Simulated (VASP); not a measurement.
# ZnHg3 (Pm-3m) in VASP: single point with LDA

Aim: the single point of ZnHg3 with LDA.

Program: VASP 6.6.1. These are calculated values, not measurements. Logs are shortened: lines on timing, memory, paths and dates and some standing lists are left out, and cuts for length are marked.

## 1. The cell of the first run

The structure is cubic, space group Pm-3m (No. 221). The conventional cell has a = 4.563 Å, b = 4.563 Å, c = 4.563 Å, α = 90.00°, β = 90.00°, γ = 90.00°. Zn (site symmetry m-3m) has 12 Hg at 3.23 Å within 4.2 Å. Within 4.2 Å of Hg (site symmetry 4/mmm) lie 4 Zn at 3.23 Å and 8 Hg at 3.23 Å.

## 2. Single point, LDA

Input file POSCAR:

```
ZnHg3
1.0
    4.5632310000      0.0000000000      0.0000000000
    0.0000000000      4.5632310000      0.0000000000
    0.0000000000      0.0000000000      4.5632310000
Zn Hg
1 3
Direct
    0.5000000000      0.5000000000      0.5000000000
    0.5000000000      0.0000000000      0.0000000000
    0.0000000000      0.5000000000      0.0000000000
    0.0000000000      0.0000000000      0.5000000000
```

Input file INCAR.step1:

```
ALGO = Normal ; EDIFF = 1E-6
ENCUT = 400 ; GGA_COMPAT = F
ISIF = 2 ; ISMEAR = -1
LASPH = T ; LCHARG = T
LORBIT = 11 ; LREAL = F
LWAVE = F ; NBANDS = 32
NEDOS = 2001 ; NELM = 120
PREC = Accurate ; SIGMA = 0.1
```

Input file KPOINTS.step1:

```
Automatic mesh
0
Gamma
  4 4 4
  0.5 0.5 0.5
```

Input file INCAR.step2:

```
ALGO = Normal ; EDIFF = 1E-6
ENCUT = 400 ; GGA_COMPAT = F
ICHARG = 11 ; ISIF = 2
ISMEAR = -5 ; LASPH = T
LCHARG = F ; LORBIT = 11
LREAL = F ; LWAVE = F
NEDOS = 2001 ; NELM = 120
PREC = Accurate ; SIGMA = 0.1
```

Input file KPOINTS.step2:

```
k-points
0
Gamma
  6 6 6
```

Potentials or basis: VASP PAW LDA potentials, release 64 (Zn, Hg).

Started as:

```sh
> cat potpaw_LDA.64/Zn/POTCAR potpaw_LDA.64/Hg/POTCAR > POTCAR
> cp INCAR.step1 INCAR
> cp KPOINTS.step1 KPOINTS
> mpirun -np 1 vasp_std > vasp.out
> cp INCAR.step2 INCAR
> cp KPOINTS.step2 KPOINTS
> mpirun -np 1 vasp_std > vasp.out
```

OUTCAR:

```text
EDIFF = 1E-6
   ENCUT = 400
   ICHARG = 11
   ISIF = 2
   ISMEAR = -5
   LASPH = T
   LORBIT = 11
   LREAL = F
   NELM = 120
   PREC = Accurate

 ion  position               nearest neighbor table
   1  0.500  0.500  0.500-   2 3.23   3 3.23   4 3.23   2 3.23   3 3.23   2 3.23   4 3.23   2 3.23
                             3 3.23   4 3.23   3 3.23   4 3.23
   2  0.500  0.000  0.000-   1 3.23   3 3.23   4 3.23   1 3.23   4 3.23   1 3.23   3 3.23   1 3.23
                             3 3.23   4 3.23   4 3.23   3 3.23
   3  0.000  0.500  0.000-   1 3.23   2 3.23   4 3.23   1 3.23   4 3.23   2 3.23   4 3.23   4 3.23
                             1 3.23   2 3.23   1 3.23   2 3.23
   4  0.000  0.000  0.500-   1 3.23   2 3.23   3 3.23   2 3.23   3 3.23   1 3.23   3 3.23   3 3.23
                             1 3.23   2 3.23   2 3.23   1 3.23

  LATTYP: Found a simple cubic cell.
 ALAT       =     4.5632310000

  Lattice vectors:

 A1 = (   4.5632310000,   0.0000000000,   0.0000000000)
 A2 = (   0.0000000000,   4.5632310000,   0.0000000000)
 A3 = (   0.0000000000,   0.0000000000,   4.5632310000)

Analysis of symmetry for initial positions (statically):
=====================================================================
 Subroutine PRICEL returns:
 Original cell was already a primitive cell.

 Routine SETGRP: Setting up the symmetry group for a
 simple cubic supercell.

 Subroutine GETGRP returns: Found 48 space group operations
 (whereof 48 operations were pure point group operations)
 out of a pool of 48 trial point group operations.

The static configuration has the point symmetry O_h .

Analysis of symmetry for dynamics (positions and initial velocities):
=====================================================================
 Subroutine PRICEL returns:
 Original cell was already a primitive cell.

 Routine SETGRP: Setting up the symmetry group for a
 simple cubic supercell.

 Subroutine GETGRP returns: Found 48 space group operations
 (whereof 48 operations were pure point group operations)
 out of a pool of 48 trial point group operations.

The dynamic configuration has the point symmetry O_h .

 Subroutine INISYM returns: Found 48 space group operations
 (whereof 48 operations are pure point group operations),
 and found     1 'primitive' translations

----------------------------------------------------------------------------------------

                                     Primitive cell

  volume of cell :      95.0205

  direct lattice vectors                    reciprocal lattice vectors
     4.563231000  0.000000000  0.000000000     0.219142971  0.000000000  0.000000000
     0.000000000  4.563231000  0.000000000     0.000000000  0.219142971  0.000000000
     0.000000000  0.000000000  4.563231000     0.000000000  0.000000000  0.219142971

  length of vectors
     4.563231000  4.563231000  4.563231000     0.219142971  0.219142971  0.219142971

  position of ions in fractional coordinates (direct lattice)
     0.500000000  0.500000000  0.500000000
     0.500000000  0.000000000  0.000000000
     0.000000000  0.500000000  0.000000000
     0.000000000  0.000000000  0.500000000

  ion indices of the primitive-cell ions
   primitive index   ion index
                 1           1
                 2           2
                 3           3
                 4           4

----------------------------------------------------------------------------------------

 KPOINTS: k-points

Automatic generation of k-mesh.
 Grid dimensions read from file:
 generate k-points for:    6    6    6

 Generating k-lattice:

  Cartesian coordinates                     Fractional coordinates (reciprocal lattice)
     0.036523829  0.000000000  0.000000000     0.166666667  0.000000000  0.000000000
     0.000000000  0.036523829  0.000000000     0.000000000  0.166666667  0.000000000
     0.000000000  0.000000000  0.036523829     0.000000000  0.000000000  0.166666667

  Length of vectors
     0.036523829  0.036523829  0.036523829

  Shift w.r.t. Gamma in fractional coordinates (k-lattice)
     0.000000000  0.000000000  0.000000000

 TETIRR: Found    104 inequivalent tetrahedra from     1296

 Subroutine IBZKPT returns following result:
 ===========================================

 Found     20 irreducible k-points:

 Following reciprocal coordinates:
            Coordinates               Weight
  0.000000  0.000000  0.000000      1.000000
  0.166667  0.000000  0.000000      6.000000
  0.333333  0.000000  0.000000      6.000000
  0.500000  0.000000  0.000000      3.000000
  0.166667  0.166667  0.000000     12.000000
  0.333333  0.166667  0.000000     24.000000
[... 12 lines left out ...]
  0.500000  0.500000  0.333333      6.000000
  0.500000  0.500000  0.500000      1.000000
   k-points           NKPTS =     20   k-points in BZ     NKDIM =     20   number of bands    NBANDS=     28
   number of dos      NEDOS =   2001   number of ions     NIONS =      4
   total plane-waves  NPLWV =  27000
   dimension x,y,z NGX =    30 NGY =   30 NGZ =   30
   dimension x,y,z NGXF=    60 NGYF=   60 NGZF=   60
   ions per type =               1   3
   NGX,Y,Z   is equivalent  to a cutoff of  10.93, 10.93, 10.93 a.u.
   NGXF,Y,Z  is equivalent  to a cutoff of  21.86, 21.86, 21.86 a.u.
 SYSTEM =  unknown system
   PREC   = accura    normal or accurate (medium, high low for compatibility)
   ISTART =      0    job   : 0-new  1-cont  2-samecut
   ICHARG =     11    charge: 1-file 2-atom 10-const
   ISPIN  =      1    spin polarized calculation?
   LNONCOLLINEAR =      F non collinear calculations
   LSORBIT =      F    spin-orbit coupling
   LASPH  =      T    aspherical Exc in radial PAW
   ENCUT  =  400.0 eV  29.40 Ry    5.42 a.u.   7.44  7.44  7.44*2*pi/ulx,y,z
   NELM   =    120;   NELMIN=  2; NELMDL=  0     # of ELM steps
   EDIFF  = 0.1E-05   stopping-criterion for ELM
   LREAL  =      F    real-space projection
   EDIFFG = 0.1E-04   stopping-criterion for IOM
   NSW    =      0    number of steps for IOM
   IBRION =     -1    ionic relax: 0-MD 1-quasi-New 2-CG
   NFREE  =      0    steps in history (QN), initial steepest desc. (CG)
   ISIF   =      2    stress and relaxation
   ISYM   =      2    0-nonsym 1-usesym 2-fastsym
   POTIM  = 0.5000    time-step for ionic-motion
   TEBEG  =    0.0;   TEEND  =   0.0 temperature during run
   PSTRESS=    0.0 pullay stress
   NELECT =      48.0000    total number of electrons
   NUPDOWN=      -1.0000    fix difference up-down
   EMIN   =  10.00;   EMAX   =-10.00  energy-range for DOS
   EFERMI =   0.00;   METHOD = LEGACY
   ISMEAR =    -5;   SIGMA  =   0.10  broadening in eV -4-tet -1-fermi 0-gaus
   EFERMI_NEDOS =   21; number of points for ismear=-14 and -15
   IALGO  =     38    algorithm
   IMIX   =      4    mixing-type and parameters
     AMIX     =   0.40;   BMIX     =  1.00
     AMIX_MAG =   1.60;   BMIX_MAG =  1.00
  volume/ion in A,a.u.               =      23.76       160.31
  Fermi-wavevector in a.u.,A,eV,Ry     =   1.303815  2.463854 23.129016  1.699935
  Thomas-Fermi vector in A             =   2.434793
   LORBIT       =     11    0 simple, 1 ext, 2 COOP (PROOUT), +10 PAW based schemes
   GGA     = CA    functional components
   LHFCALC =     F    Hartree Fock is set to
   AEXX    =    0.0000 exact exchange contribution
   IVDW    =     0    specifies the selected vdW correction
   LEPSILON=     F    determine dielectric tensor
   LRPA    =     F    only Hartree local field effects (RPA)
 non-spin polarized calculation
 Fermi weights with tetrahedron method with Bloechl corrections
  energy-cutoff  :      400.00
  volume of cell :       95.02
 maximum number of plane-waves:      1755
 NGX is ok and might be reduce to    30

 number of electron      47.9999954 magnetization

 Free energy of the ion-electron system (eV)
  ---------------------------------------------------
  ext. energy  EPLUGINS =         0.00000000
  ---------------------------------------------------
  free energy    TOTEN  =        -4.03396881 eV

  energy without entropy =       -4.03396881  energy(sigma->0) =       -4.03396881

 E-fermi :   1.8828     XC(G=0): -10.8032

 val. band max:        2.2788919653   @ k =   0.5000   0.0000   0.0000
 cond. band min:       2.0152134163   @ k =   0.5000   0.5000   0.3333
 fundamental gap:     -0.2636785490
 Fermi energy:         1.8828109683

 k-point     1 :       0.0000    0.0000    0.0000
  band No.  band energies     occupation
      1      -6.7600      2.00000
      2      -5.8477      2.00000
      3      -5.7045      2.00000
      4      -5.7045      2.00000
      5      -5.7045      2.00000
      6      -5.6117      2.00000
[... 20 lines left out ...]
     27       2.6249      0.00000
     28       8.2804      0.00000

 k-point     2 :       0.1667    0.0000    0.0000
  band No.  band energies     occupation
      1      -6.5365      2.00000
      2      -5.7549      2.00000
      3      -5.6645      2.00000
      4      -5.6239      2.00000
      5      -5.6239      2.00000
      6      -5.5626      2.00000
[... 20 lines left out ...]
     27       4.9013      0.00000
     28       7.7746      0.00000

 k-point     3 :       0.3333    0.0000    0.0000
  band No.  band energies     occupation
      1      -5.9490      2.00000
      2      -5.5611      2.00000
      3      -5.5194      2.00000
      4      -5.4239      2.00000
      5      -5.3925      2.00000
      6      -5.3925      2.00000
[... 492 lines left out ...]
      3      -5.6948      2.00000
      4      -5.6836      2.00000
      5      -5.0553      2.00000
      6      -5.0549      2.00000
[... 20 lines left out ...]
     27       2.0152      0.17000
     28       2.1704      0.08180

 k-point    20 :       0.5000    0.5000    0.5000
  band No.  band energies     occupation
      1      -5.7875      2.00000
      2      -5.7802      2.00000
      3      -5.7802      2.00000
      4      -5.7802      2.00000
      5      -5.0489      2.00000
      6      -5.0489      2.00000
[... 20 lines left out ...]
     27       0.3704      2.16824
     28       0.8523      1.17945

------------------------ aborting loop because EDIFF is reached ----------------------------------------

  FORCE on cell =-STRESS in cart. coord.  units (eV):
  Direction    XX          YY          ZZ          XY          YZ          ZX
  --------------------------------------------------------------------------------------
  -------------------------------------------------------------------------------------
  Total       -3.1447194     -3.1447194     -3.1447194      0.0000000     -0.0000000     -0.0000000
  in kB      -53.0243223    -53.0243223    -53.0243223      0.0000000     -0.0000000     -0.0000000
  external PRESSURE =     -53.0243223 kB  Pullay stress =       0.0000000 kB

 VOLUME and BASIS-vectors are now :
 -----------------------------------------------------------------------------
  energy-cutoff  :      400.00
  volume of cell :       95.02
      direct lattice vectors                 reciprocal lattice vectors
     4.563231000  0.000000000  0.000000000     0.219142971  0.000000000  0.000000000
     0.000000000  4.563231000  0.000000000     0.000000000  0.219142971  0.000000000
     0.000000000  0.000000000  4.563231000     0.000000000  0.000000000  0.219142971

 POSITION                                       TOTAL-FORCE (eV/Angst)
 -----------------------------------------------------------------------------------
      2.28162      2.28162      2.28162         0.000000      0.000000      0.000000
      2.28162      0.00000      0.00000         0.000000      0.000000      0.000000
      0.00000      2.28162      0.00000         0.000000      0.000000      0.000000
      0.00000      0.00000      2.28162         0.000000      0.000000      0.000000
 -----------------------------------------------------------------------------------
    total drift:                                0.000000     -0.000000      0.000000

  FREE ENERGIE OF THE ION-ELECTRON SYSTEM (eV)
  ---------------------------------------------------
  free  energy   TOTEN  =        -4.0339688133 eV

  energy  without entropy=       -4.0339688133  energy(sigma->0) =       -4.03396881

 total charge

# of ion       s       p       d       tot
------------------------------------------
    1        0.688   0.170   9.737  10.594
    2        0.901   0.222   9.308  10.431
    3        0.901   0.222   9.308  10.431
    4        0.901   0.222   9.308  10.431
--------------------------------------------------
tot          3.390   0.835  37.661  41.886
```

Run time: 22 s. Hardware: 1 thread of Intel Xeon 8481C, shared host; peak memory 0.16 GiB.

Results:

* Valence electrons inside the program's atomic spheres: Zn 10.59; Hg 10.43

Caveat: the highest band is partly filled, so the run has too few bands; spin-orbit coupling is left out, which moves the levels of the heavy elements.
